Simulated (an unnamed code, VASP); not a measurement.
## TiAl2: VASP beside the unnamed code

```
CELL_PARAMETERS angstrom
1.95668 -6.03394 0.00000
1.95668 6.03394 0.00000
0.00000 0.00000 3.99286
ATOMIC_POSITIONS crystal
Ti 0.65642 0.34358 0.00000
Ti 0.34358 0.65642 0.00000
Al 0.00000 0.00000 0.00000
Al 0.82742 0.17258 0.50000
Al 0.17258 0.82742 0.50000
Al 0.50000 0.50000 0.50000
```

Alike in both runs: functional r2SCAN; k mesh 10 × 10 × 10; occupations gaussian, width 0.1 eV; no spin polarisation.

The unnamed code relaxed the structure, and its values are those at the end. VASP's run is a single point on that final structure, the one shown.

|  | VASP | unnamed code |
| --- | --- | --- |
| version | VASP 6.6.1 | unnamed code |
| potentials or method | VASP PAW PBE potentials, release 64 (Ti_sv, Al) | scalar-relativistic, plane waves, PAW |
| plane-wave cutoff (eV) | 520 | 500 |
| valence electrons in the cell | 36 | 36 |

|  | VASP | unnamed code | unnamed code less VASP |
| --- | --- | --- | --- |
| gap on the k mesh at the Fermi level (eV) | none | none | - |
| pressure (GPa) | 0.0 | 0.0 | +0.01 |

VASP's potentials were made for PBE, not for r2SCAN. A gap of «none» marks a metal or a gap that the smearing closes.

Run times:

- unnamed code: 109 s of wall time on 1 thread of an Intel Xeon Platinum 8488C (Sapphire Rapids), started by `dft run input.yaml --threads 1 --pin off --max-ram 2560MiB --backend cpu --events-out ev --progress --plain --runs-dir out`.

Each run was timed once on a host shared with other jobs, which can slow it. The unnamed code's time covers its whole relaxation, of 4 steps. The unnamed code was a development build.
